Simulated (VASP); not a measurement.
Al2Cu:

```
Cu Al
1.0
    -3.03350    3.03350    2.43850
     3.03350   -3.03350    2.43850
     3.03350    3.03350   -2.43850
Cu Al
2 4
Direct
  0.25000 0.25000 0.00000
  0.75000 0.75000 0.00000
  0.34190 0.15810 0.50000
  0.84190 0.34190 0.18380
  0.65810 0.84190 0.50000
  0.15810 0.65810 0.81620
```

| Property | Result |
| --- | --- |
| Program | VASP 6.6.1 |
| Task | relaxation of cell and atoms |
| Functional | PBEsol |
| Potentials or basis | VASP PAW PBE potentials, release 64 (Cu, Al) |
| Cutoff | 600 eV |
| k mesh | 7 × 7 × 7 |
| Occupations | fermi-dirac, width 0.05 eV |
| Spin | no spin polarisation |

At the start: pressure -3.3 GPa; volume 14.96 Å³/atom.

**Question.** How do energy, volume and symmetry change on relaxing?

**Answer.** Over 8 steps the energy falls by 4.9 meV/atom and the volume is 14.50 Å³/atom (-3.1 %); space group I4/mcm (No. 140, to 0.1 Å) before and after.

The path:
| step | energy change (eV) | largest force (eV/Å) | pressure (GPa) | volume (Å³) |
| --- | --- | --- | --- | --- |
| 1 | 0.0000 | 0.0660 | -3.29 | 89.76 |
| 2 | -0.0241 | 0.0190 | 1.50 | 85.83 |
| 3 | -0.0292 | 0.0346 | -0.02 | 86.98 |
| 4 | -0.0292 | 0.0339 | 0.07 | 86.92 |
| 5 | -0.0295 | 0.0234 | 0.07 | 86.93 |
| 6 | -0.0294 | 0.0026 | 0.08 | 86.95 |
| 7 | -0.0296 | 0.0105 | 0.04 | 86.94 |
| 8 | -0.0296 | 0.0006 | 0.00 | 86.99 |

Final structure:
```
CELL_PARAMETERS angstrom
-2.99986 2.99986 2.41668
2.99986 -2.99986 2.41668
2.99986 2.99986 -2.41668
ATOMIC_POSITIONS crystal
Cu 0.25000 0.25000 0.00000
Cu 0.75000 0.75000 0.00000
Al 0.34108 0.15892 0.50000
Al 0.84108 0.34108 0.18215
Al 0.65892 0.84108 0.50000
Al 0.15892 0.65892 0.81785
```

Caveat: the PAW data sets were made with another functional, which shifts forces and pressure a little.

Time and hardware: the PBEsol cell relaxation behind this (6 atoms in its input) took 6.3 min on one MPI rank of Intel Xeon Platinum 8488C (Sapphire Rapids). The command was `mpirun -np 1 vasp_std > vasp.out`. The host was shared, so the time is rough.
